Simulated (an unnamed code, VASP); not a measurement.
MgI2 in VASP and in the unnamed code

```xyz
3
Lattice="4.0860 0.0000 0.0000 -2.0430 3.5386 0.0000 0.0000 0.0000 30.9077" Properties=species:S:1:pos:R:3 pbc="T T T"
Mg    0.0000    2.3591    9.0000
I     2.0430    1.1795   10.8409
I     2.0430    1.1795    7.1591
```

Alike in both runs: task single point; functional PBE0; k mesh 6 × 6 × 1; no spin polarisation.

|  | VASP | unnamed code |
| --- | --- | --- |
| version | VASP 6.6.1 | unnamed code |
| potentials or method | VASP PAW PBE potentials, release 64 (Mg, I) | plane waves, PAW |
| plane-wave cutoff (eV) | 520 | 420 |
| occupations | gaussian, width 0.01 eV | fixed |
| valence electrons in the cell | 16 | 44 |

The unnamed code gave:

| Item | Value |
| --- | --- |
| gap on the k mesh at the Fermi level (eV) | 4.59 |
| rms of the force components (eV/Å) | 0.029 |

Problem. What did VASP give for the same quantities?

Solution. gap on the k mesh at the Fermi level (eV): 4.58; rms of the force components (eV/Å): 0.039.

Atom by atom the forces differ by 0.010 eV/Å (rms over components). VASP's potentials hold 16 valence electrons a cell and the unnamed code's 44, so a difference there can come from the potentials and not from the codes. The unnamed code's warnings: stress exchange threshold loose, stress scf threshold loose.

Neither program's run includes spin-orbit coupling.

Cost of the runs:

- unnamed code: 51 s of wall time on 1 NVIDIA H100 GPU, with 2 threads of an AMD EPYC 7R13 (Zen 3).

Each run was timed once on a shared host, so it is rough. A time includes anything else that the run computed. The unnamed code was a development build. These times show the scale of the cost.
